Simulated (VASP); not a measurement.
# Hf4Cl3 (F-43m) in VASP: single point with PBE

Aim: the single point of Hf4Cl3 with PBE.

Everything below comes from runs of VASP 6.6.1. Logs are shortened: lines on timing, memory, paths and dates and some standing lists are left out, and cuts for length are marked.

## (1) The cell of the first run

The structure is cubic, space group F-43m (No. 216). The conventional cell has a = 9.879 Å, b = 9.879 Å, c = 9.879 Å, α = 90.00°, β = 90.00°, γ = 90.00°. Hf (site symmetry 3m) has 1 Cl at 2.54 Å and 3 Hf at 2.83 Å within 3.4 Å. Within 5.5 Å of Cl (site symmetry -43m) lie 12 Hf at 4.19 Å and 8 Cl at 4.28 Å. Cl (site symmetry -43m) has 4 Hf at 2.54 Å within 3.4 Å. Within 5.3 Å of Cl (site symmetry -43m) lie 12 Hf at 4.04 Å and 10 Cl at 4.28 to 4.94 Å.

The cell was generated, and may not be a known phase.

## (2) Single point, PBE

The input, INCAR:

```
ALGO = Normal ; EDIFF = 1E-6
ENCUT = 500 ; GGA = PE
GGA_COMPAT = False ; ISIF = 2
ISMEAR = 0 ; LASPH = True
LCHARG = False ; LREAL = False
LWAVE = False ; NBANDS = 40
NELM = 120 ; PREC = Accurate
SIGMA = 0.2
```

The input, KPOINTS:

```
k-points
0
Gamma
  3 3 3
```

The input, POSCAR:

```
Hf4Cl3
1.0
    0.0000000000      4.9393648918      4.9393648918
    4.9393648918      0.0000000000      4.9393648918
    4.9393648918      4.9393648918      0.0000000000
Hf Cl
4 3
Direct
    0.1486610195      0.1486610195      0.1486610195
    0.1486610195      0.1486610195      0.5540169416
    0.1486610195      0.5540169416      0.1486610195
    0.5540169416      0.1486610195      0.1486610195
    0.7500000000      0.7500000000      0.7500000000
    0.0000000000      0.0000000000      0.0000000000
    0.5000000000      0.5000000000      0.5000000000
```

Potentials or basis: VASP PAW PBE potentials, release 64 (Hf_pv, Cl).

Command:

```console
> cat potpaw_PBE.64/Hf_pv/POTCAR potpaw_PBE.64/Cl/POTCAR > POTCAR
> mpirun -np 1 vasp_std > vasp.out
```

OUTCAR:

```text
EDIFF = 1E-6
   ENCUT = 500
   GGA = PE
   ISIF = 2
   ISMEAR = 0
   LASPH = True
   LREAL = False
   NELM = 120
   PREC = Accurate

 ion  position               nearest neighbor table
   1  0.149  0.149  0.149-   6 2.54   3 2.83   4 2.83   2 2.83
   2  0.149  0.149  0.554-   6 2.54   3 2.83   4 2.83   1 2.83
   3  0.149  0.554  0.149-   6 2.54   2 2.83   4 2.83   1 2.83
   4  0.554  0.149  0.149-   6 2.54   2 2.83   3 2.83   1 2.83
   5  0.750  0.750  0.750-
   6  0.000  0.000  0.000-   2 2.54   3 2.54   4 2.54   1 2.54
   7  0.500  0.500  0.500-

  LATTYP: Found a face centered cubic cell.
 ALAT       =     9.8787297836

  Lattice vectors:

 A1 = (   0.0000000000,   4.9393648918,   4.9393648918)
 A2 = (   4.9393648918,   0.0000000000,   4.9393648918)
 A3 = (   4.9393648918,   4.9393648918,   0.0000000000)

Analysis of symmetry for initial positions (statically):
=====================================================================
 Subroutine PRICEL returns:
 Original cell was already a primitive cell.

 Routine SETGRP: Setting up the symmetry group for a
 face centered cubic supercell.

 Subroutine GETGRP returns: Found 24 space group operations
 (whereof 24 operations were pure point group operations)
 out of a pool of 48 trial point group operations.

The static configuration has the point symmetry T_d .

Analysis of symmetry for dynamics (positions and initial velocities):
=====================================================================
 Subroutine PRICEL returns:
 Original cell was already a primitive cell.

 Routine SETGRP: Setting up the symmetry group for a
 face centered cubic supercell.

 Subroutine GETGRP returns: Found 24 space group operations
 (whereof 24 operations were pure point group operations)
 out of a pool of 48 trial point group operations.

The dynamic configuration has the point symmetry T_d .

 Subroutine INISYM returns: Found 24 space group operations
 (whereof 24 operations are pure point group operations),
 and found     1 'primitive' translations

----------------------------------------------------------------------------------------

                                     Primitive cell

  volume of cell :     241.0146

  direct lattice vectors                    reciprocal lattice vectors
     0.000000000  4.939364892  4.939364892    -0.101227589  0.101227589  0.101227589
     4.939364892  0.000000000  4.939364892     0.101227589 -0.101227589  0.101227589
     4.939364892  4.939364892  0.000000000     0.101227589  0.101227589 -0.101227589

  length of vectors
     6.985316819  6.985316819  6.985316819     0.175331328  0.175331328  0.175331328

  position of ions in fractional coordinates (direct lattice)
     0.148661019  0.148661019  0.148661019
     0.148661019  0.148661019  0.554016942
     0.148661019  0.554016942  0.148661019
     0.554016942  0.148661019  0.148661019
     0.750000000  0.750000000  0.750000000
     0.000000000  0.000000000  0.000000000
     0.500000000  0.500000000  0.500000000

  ion indices of the primitive-cell ions
   primitive index   ion index
                 1           1
                 2           2
                 3           3
                 4           4
                 5           5
                 6           6
                 7           7

----------------------------------------------------------------------------------------

 KPOINTS: k-points

Automatic generation of k-mesh.
 Grid dimensions read from file:
 generate k-points for:    3    3    3

 Generating k-lattice:

  Cartesian coordinates                     Fractional coordinates (reciprocal lattice)
    -0.033742530  0.033742530  0.033742530     0.333333333  0.000000000  0.000000000
     0.033742530 -0.033742530  0.033742530     0.000000000  0.333333333  0.000000000
     0.033742530  0.033742530 -0.033742530     0.000000000  0.000000000  0.333333333

  Length of vectors
     0.058443776  0.058443776  0.058443776

  Shift w.r.t. Gamma in fractional coordinates (k-lattice)
     0.000000000  0.000000000  0.000000000

 Subroutine IBZKPT returns following result:
 ===========================================

 Found      4 irreducible k-points:

 Following reciprocal coordinates:
            Coordinates               Weight
  0.000000  0.000000  0.000000      1.000000
  0.333333  0.000000  0.000000      8.000000
  0.333333  0.333333  0.000000      6.000000
 -0.333333  0.333333  0.000000     12.000000
   k-points           NKPTS =      4   k-points in BZ     NKDIM =      4   number of bands    NBANDS=     40
   number of dos      NEDOS =    301   number of ions     NIONS =      7
   total plane-waves  NPLWV = 157464
   dimension x,y,z NGX =    54 NGY =   54 NGZ =   54
   dimension x,y,z NGXF=   108 NGYF=  108 NGZF=  108
   ions per type =               4   3
   NGX,Y,Z   is equivalent  to a cutoff of  12.85, 12.85, 12.85 a.u.
   NGXF,Y,Z  is equivalent  to a cutoff of  25.70, 25.70, 25.70 a.u.
 SYSTEM =  unknown system
   PREC   = accura    normal or accurate (medium, high low for compatibility)
   ISTART =      0    job   : 0-new  1-cont  2-samecut
   ICHARG =      2    charge: 1-file 2-atom 10-const
   ISPIN  =      1    spin polarized calculation?
   LNONCOLLINEAR =      F non collinear calculations
   LSORBIT =      F    spin-orbit coupling
   LASPH  =      T    aspherical Exc in radial PAW
   ENCUT  =  500.0 eV  36.75 Ry    6.06 a.u.  12.74 12.74 12.74*2*pi/ulx,y,z
   NELM   =    120;   NELMIN=  2; NELMDL= -5     # of ELM steps
   EDIFF  = 0.1E-05   stopping-criterion for ELM
   LREAL  =      F    real-space projection
   EDIFFG = 0.1E-04   stopping-criterion for IOM
   NSW    =      0    number of steps for IOM
   IBRION =     -1    ionic relax: 0-MD 1-quasi-New 2-CG
   NFREE  =      0    steps in history (QN), initial steepest desc. (CG)
   ISIF   =      2    stress and relaxation
   ISYM   =      2    0-nonsym 1-usesym 2-fastsym
   POTIM  = 0.5000    time-step for ionic-motion
   TEBEG  =    0.0;   TEEND  =   0.0 temperature during run
   PSTRESS=    0.0 pullay stress
   NELECT =      61.0000    total number of electrons
   NUPDOWN=      -1.0000    fix difference up-down
   EMIN   =  10.00;   EMAX   =-10.00  energy-range for DOS
   EFERMI =   0.00;   METHOD = LEGACY
   ISMEAR =     0;   SIGMA  =   0.20  broadening in eV -4-tet -1-fermi 0-gaus
   EFERMI_NEDOS =   21; number of points for ismear=-14 and -15
   IALGO  =     38    algorithm
   IMIX   =      4    mixing-type and parameters
     AMIX     =   0.40;   BMIX     =  1.00
     AMIX_MAG =   1.60;   BMIX_MAG =  1.00
  volume/ion in A,a.u.               =      34.43       232.35
  Fermi-wavevector in a.u.,A,eV,Ry     =   1.035548  1.956902 14.590346  1.072360
  Thomas-Fermi vector in A             =   2.169897
   LORBIT       =      0    0 simple, 1 ext, 2 COOP (PROOUT), +10 PAW based schemes
   GGA     = PE    functional components
   LHFCALC =     F    Hartree Fock is set to
   AEXX    =    0.0000 exact exchange contribution
   IVDW    =     0    specifies the selected vdW correction
   LEPSILON=     F    determine dielectric tensor
   LRPA    =     F    only Hartree local field effects (RPA)
 non-spin polarized calculation
 Gauss-broadening in eV      SIGMA  =   0.20
  energy-cutoff  :      500.00
  volume of cell :      241.01
 maximum number of plane-waves:      6183
 NGX is ok and might be reduce to    54

 number of electron      61.0000010 magnetization

 Free energy of the ion-electron system (eV)
  ---------------------------------------------------
  ext. energy  EPLUGINS =         0.00000000
  ---------------------------------------------------
  free energy    TOTEN  =       -39.54049745 eV

  energy without entropy =      -39.24143038  energy(sigma->0) =      -39.39096391

 E-fermi :   1.6249     XC(G=0):  -8.2222

 val. band max:        1.5836264329   @ k =   0.3333   0.0000   0.0000
 cond. band min:       1.6836318678   @ k =   0.3333   0.3333   0.0000
 fundamental gap:      0.1000054349
 Fermi energy:         1.6248886707

 k-point     1 :       0.0000    0.0000    0.0000
  band No.  band energies     occupation
      1     -29.9458      2.00000
      2     -29.8335      2.00000
      3     -29.8335      2.00000
      4     -29.8335      2.00000
      5     -29.7751      2.00000
      6     -29.7751      2.00000
[... 32 lines left out ...]
     39       4.3143      0.00000
     40       4.4524      0.00000

 k-point     2 :       0.3333    0.0000    0.0000
  band No.  band energies     occupation
      1     -29.9226      2.00000
      2     -29.8310      2.00000
      3     -29.8297      2.00000
      4     -29.8297      2.00000
      5     -29.7732      2.00000
      6     -29.7732      2.00000
[... 32 lines left out ...]
     39       3.6368      0.00000
     40       4.3029      0.00000

 k-point     3 :       0.3333    0.3333    0.0000
  band No.  band energies     occupation
      1     -29.9138      2.00000
      2     -29.8343      2.00000
      3     -29.8267      2.00000
      4     -29.8267      2.00000
      5     -29.7746      2.00000
      6     -29.7707      2.00000
[... 32 lines left out ...]
     39       3.4170      0.00000
     40       4.0396      0.00000

 k-point     4 :      -0.3333    0.3333    0.0000
  band No.  band energies     occupation
      1     -29.9054      2.00000
      2     -29.8310      2.00000
      3     -29.8274      2.00000
      4     -29.8261      2.00000
      5     -29.7731      2.00000
      6     -29.7712      2.00000
[... 32 lines left out ...]
     39       3.5989      0.00000
     40       3.9291      0.00000

------------------------ aborting loop because EDIFF is reached ----------------------------------------

  FORCE on cell =-STRESS in cart. coord.  units (eV):
  Direction    XX          YY          ZZ          XY          YZ          ZX
  --------------------------------------------------------------------------------------
  -------------------------------------------------------------------------------------
  Total        0.0410390      0.0410390      0.0410390     -0.0000000     -0.0000000      0.0000000
  in kB        0.2728123      0.2728123      0.2728123     -0.0000000     -0.0000000      0.0000000
  external PRESSURE =       0.2728123 kB  Pullay stress =       0.0000000 kB

 VOLUME and BASIS-vectors are now :
 -----------------------------------------------------------------------------
  energy-cutoff  :      500.00
  volume of cell :      241.01
      direct lattice vectors                 reciprocal lattice vectors
     0.000000000  4.939364892  4.939364892    -0.101227589  0.101227589  0.101227589
     4.939364892  0.000000000  4.939364892     0.101227589 -0.101227589  0.101227589
     4.939364892  4.939364892  0.000000000     0.101227589  0.101227589 -0.101227589

 POSITION                                       TOTAL-FORCE (eV/Angst)
 -----------------------------------------------------------------------------------
      1.46858      1.46858      1.46858         0.058552      0.058552      0.058552
      3.47078      3.47078      1.46858        -0.058552     -0.058552      0.058552
      3.47078      1.46858      3.47078        -0.058552      0.058552     -0.058552
      1.46858      3.47078      3.47078         0.058552     -0.058552     -0.058552
      7.40905      7.40905      7.40905        -0.000000     -0.000000     -0.000000
      0.00000      0.00000      0.00000        -0.000000     -0.000000     -0.000000
      4.93936      4.93936      4.93936        -0.000000     -0.000000     -0.000000
 -----------------------------------------------------------------------------------
    total drift:                               -0.000000     -0.000000     -0.000000

  FREE ENERGIE OF THE ION-ELECTRON SYSTEM (eV)
  ---------------------------------------------------
  free  energy   TOTEN  =       -39.5404974473 eV

  energy  without entropy=      -39.2414303758  energy(sigma->0) =      -39.39096391
```

It took 79 s on 1 thread of Intel Xeon 8481C, shared host; peak memory 0.39 GiB.

What came out:

| Item | Value |
| --- | --- |
| Free energy | -39.5405 eV |
| Pressure | 0.0 GPa |
| Largest force | 0.101 eV/Å |
| Band gap on the k mesh | zero (an odd number of electrons rules out a gap without spin polarisation) |

Forces in eV/Å, atoms in the order of the input:
```
Hf   0.059  0.059  0.059
Hf  -0.059 -0.059  0.059
Hf  -0.059  0.059 -0.059
Hf   0.059 -0.059 -0.059
Cl   0.000  0.000  0.000
Cl   0.000  0.000  0.000
Cl   0.000  0.000  0.000
```

Levels at points of the mesh, in eV from the Fermi level:
| k point | band 28 | band 29 | band 30 | band 31 | band 32 | band 33 |
| --- | --- | --- | --- | --- | --- | --- |
| (0.00, 0.00, 0.00) | -0.72 | -0.72 | -0.40 | -0.40 | 0.30 | 0.30 |

Caveat: the k points lie up to 0.37 Å⁻¹ apart, too coarse for converged energies and pressures of a metal; spin-orbit coupling is left out, which moves the levels of the heavy elements; an odd number of electrons without spin polarisation forces a metal; a magnetic or distorted state may lie lower.

The gap in the log of VASP goes by the Fermi energy; the results here count the filled bands.